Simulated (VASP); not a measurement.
Here is a VASP 6.6.1 calculation.

Contents of INCAR:

```
SYSTEM = Pt
ALGO = Normal
EDIFF = 1E-6
ENCUT = 500
GGA = PS
GGA_COMPAT = .FALSE.
ISIF = 2
ISMEAR = -1
LASPH = .TRUE.
LCHARG = .FALSE.
LREAL = .FALSE.
LWAVE = .FALSE.
NBANDS = 11
NELM = 120
PREC = Accurate
SIGMA = 0.1
```

File KPOINTS:

```
k-points
0
G
  17 17 17
  0 0 0
```

File POSCAR:

```
Pt
1.0
    0.0000000000      1.9598275681      1.9598275681
    1.9598275681      0.0000000000      1.9598275681
    1.9598275681      1.9598275681      0.0000000000
Pt
1
Direct
    0.0000000000      0.0000000000      0.0000000000
```

Potentials or basis: VASP PAW PBE potentials, release 64 (Pt).

Run with:

```bash
$ cat potpaw_PBE.64/Pt/POTCAR > POTCAR
$ mpirun -np 1 vasp_std > vasp.out
```

Question: Estimate the band gap on the k mesh.

Answer: Zero (bands 5 and 6 overlap by 2.19 eV).

Question: Estimate the pressure.

Answer: -0.4 GPa.

Caveat: the PAW data sets were made with another functional, which shifts forces and pressure a little; spin-orbit coupling is left out, which moves the levels of the heavy elements.

Time and hardware: the PBEsol single point behind this took 12 s (wall time) on one MPI rank of Intel Xeon 8481C. The host was shared with other jobs, which can slow a run.
